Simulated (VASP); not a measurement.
Wanted: the native input for a VASP 6.6.1 run.

```yaml
Task: single point
Functional: PBE
Potentials_or_basis: VASP PAW PBE potentials, release 64 (Al, N, F)
Cutoff: 520 eV
k_mesh: 1 × 1 × 1, shifted
Occupations: gaussian, width 0.01 eV
Spin: collinear spin
Fixed_moment: 1 μB
Dipole_correction: no
Further_INCAR_settings: LREAL = Auto; ALGO = Normal; EDIFF = 1e-06; NBANDS = 94; ISYM = -1
```

The structure of Al16N16F (a cell with a defect) lies in POSCAR:

```
Al16N16F
1.0
    6.2595139092      0.0000000618      0.0000000000
   -3.1297570081      5.4208980298      0.0000000000
    0.0000000000      0.0000000000     10.0348065900
Al N F
16 16 1
Direct
    0.3328895561      0.1713403032      0.2519740538
    0.1679476025      0.3314318618      0.5026785381
    0.3328129796      0.1666517929      0.7506245745
    0.1661863127      0.3396930416      0.9974750140
    0.3313358835      0.6636097869      0.2522499341
    0.1655554048      0.8330230552      0.5028177493
    0.3308544143      0.6660147625      0.7478456130
    0.1643111874      0.8368622886      0.9940237980
    0.8363490143      0.1630333003      0.2492918277
    0.6672933628      0.3294559764      0.5072491155
    0.8332452367      0.1653933781      0.7518656011
    0.6653304398      0.3354247225      1.0012844974
    0.8266283704      0.6653073609      0.2523940877
    0.6659187883      0.8300070278      0.5024841313
    0.8319947857      0.6656690269      0.7507625973
    0.6600920816      0.8342432388      0.9967857785
    0.3445266920      0.1728225626      0.4480985637
    0.1753152255      0.3492228214      0.1826132760
    0.3316527150      0.1721388188      0.9395521933
    0.1667480005      0.3309288575      0.6915167712
    0.3309716819      0.6662263937      0.4420700358
    0.1795070654      0.8303342832      0.1820381003
    0.3286560878      0.6707482488      0.9348319246
    0.1661938604      0.8322318827      0.6918281326
    0.8301494140      0.1678104823      0.4457761881
    0.6690231584      0.3330713040      0.1911005847
    0.8303566808      0.1698780102      0.9401406134
    0.6680925402      0.3302905269      0.6957364874
    0.8249388391      0.6527181455      0.4486557274
    0.6476516385      0.8259754549      0.1821743012
    0.8288127500      0.6697523838      0.9398703103
    0.6665296872      0.8310003229      0.6918315603
    0.0015017294     -0.0091936965      0.3081188662
```

One way to write it, as run:

INCAR

```
SYSTEM = Al16N16F
ALGO = Normal
EDIFF = 1E-6
ENCUT = 520
GGA = PE
GGA_COMPAT = .FALSE.
ISIF = 2
ISMEAR = 0
ISPIN = 2
ISYM = -1
LASPH = .TRUE.
LCHARG = .FALSE.
LORBIT = 11
LREAL = Auto
LWAVE = .FALSE.
MAGMOM = 0 0 0 0 0 0 0 0 0 0 0 0 0 0 0 0 0.02 0.04 0.02 0.01 0 0.28 0.05 0 0.08 0.02 0.01 0.04 0.04 0.1 0.01 0.02 0.12
NBANDS = 94
NELM = 200
NUPDOWN = 1.0
PREC = Accurate
SIGMA = 0.01
```

KPOINTS

```
explicit points
1
Reciprocal
  0.25000000   0.25000000   0.25000000 1
```

Potentials or basis: VASP PAW PBE potentials, release 64 (Al, N, F).

The run is started by

```bash
$ cat potpaw_PBE.64/Al/POTCAR potpaw_PBE.64/N/POTCAR potpaw_PBE.64/F/POTCAR > POTCAR
$ mpirun -np 1 vasp_std > vasp.out
```

Results of the run:

```json
{"Pressure": "4.6 GPa", "Largest force": "0.035 eV/Å", "Net moment": "1.00 μB per cell", "Site moments": "Al -0.00, +0.00, +0.01 (each value once); N +0.02, +0.04, +0.01, +0.00, +0.24, +0.07, +0.03, +0.08 (each value once); F +0.11 μB", "Valence electrons inside the program's atomic spheres": "Al 0.76, 0.81, 0.84, 0.80, 0.82, 0.86, 0.75 (each value once); N 3.85, 3.86, 3.84, 3.83, 3.79 (each value once); F 6.23"}
```

Caveat: the total moment is fixed, so each spin has its own Fermi level and the state may be an excited one.

Wall time 6.8 min on 1 thread of Intel Xeon 8259CL, with other jobs on the host, peak memory 0.58 GiB.
